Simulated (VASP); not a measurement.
Set up this calculation in VASP 6.6.1, as the native input.

| Item | Value |
| --- | --- |
| Task | relaxation of cell and atoms |
| Functional | PBE |
| Potentials or basis | VASP PAW PBE potentials, release 64 (Ti_sv, H) |
| Cutoff | 500 eV |
| k mesh | 4 × 4 × 4 |
| Occupations | gaussian, width 0.2 eV |
| Spin | no spin polarisation |
| Dipole correction | no |
| Further INCAR settings | ALGO = Normal; EDIFF = 1e-07; IBRION = 2; EDIFFG = -0.08; NSW = 36; ISIF = 3 |

The structure of Ti3H2 lies in POSCAR:

```
Ti3H2
1.0
    3.9440549300      0.0000000000      0.0000000000
    0.0000000000      3.9440549300      0.0000000000
    0.0000000000      0.0000000000      3.9440549300
Ti H
3 2
Direct
    0.0000000000      0.5000000000      0.5000000000
    0.5000000000      0.0000000000      0.5000000000
    0.5000000000      0.5000000000      0.0000000000
    0.0000000000      0.0000000000      0.0000000000
    0.5000000000      0.5000000000      0.5000000000
```

The cell was generated, and may not be a known phase.

The input as run:

INCAR

```
PREC = Accurate
ENCUT = 500
EDIFF = 1E-7
ISMEAR = 0
SIGMA = 0.2
LREAL = F
LASPH = T
NELM = 120
ALGO = Normal
ISIF = 3
LWAVE = F
LCHARG = F
GGA = PE
IBRION = 2
NSW = 36
EDIFFG = -0.08
GGA_COMPAT = F
NELMIN = 4
```

KPOINTS

```
Automatic mesh
0
Gamma
  4 4 4
```

Potentials or basis: VASP PAW PBE potentials, release 64 (Ti_sv, H).

The run is started by

```sh
$ cat potpaw_PBE.64/Ti_sv/POTCAR potpaw_PBE.64/H/POTCAR > POTCAR
$ mpirun -np 1 vasp_std > vasp.out
```

It gave:

```json
{
 "Relaxed volume": "12.08 Å³/atom",
 "Relaxed cell": "a = 3.924 Å, b = 3.924 Å, c = 3.924 Å, α = 90.00°, β = 90.00°, γ = 90.00°",
 "Space group after relaxing (to 0.1 Å)": "Pm-3m (No. 221)",
 "Energy gained by relaxing": "0.8 meV/atom",
 "Ionic steps": "2",
 "Pressure after relaxing": "0.1 GPa",
 "Band gap on the k mesh": "zero (bands 19 and 20 overlap by 0.88 eV)"
}
```

Caveat: the k points lie up to 0.40 Å⁻¹ apart in the final cell, too coarse for converged energies and pressures of a metal.

Wall time 38 s on 1 thread of Intel Xeon 8481C, on a shared host, peak memory 0.17 GiB.
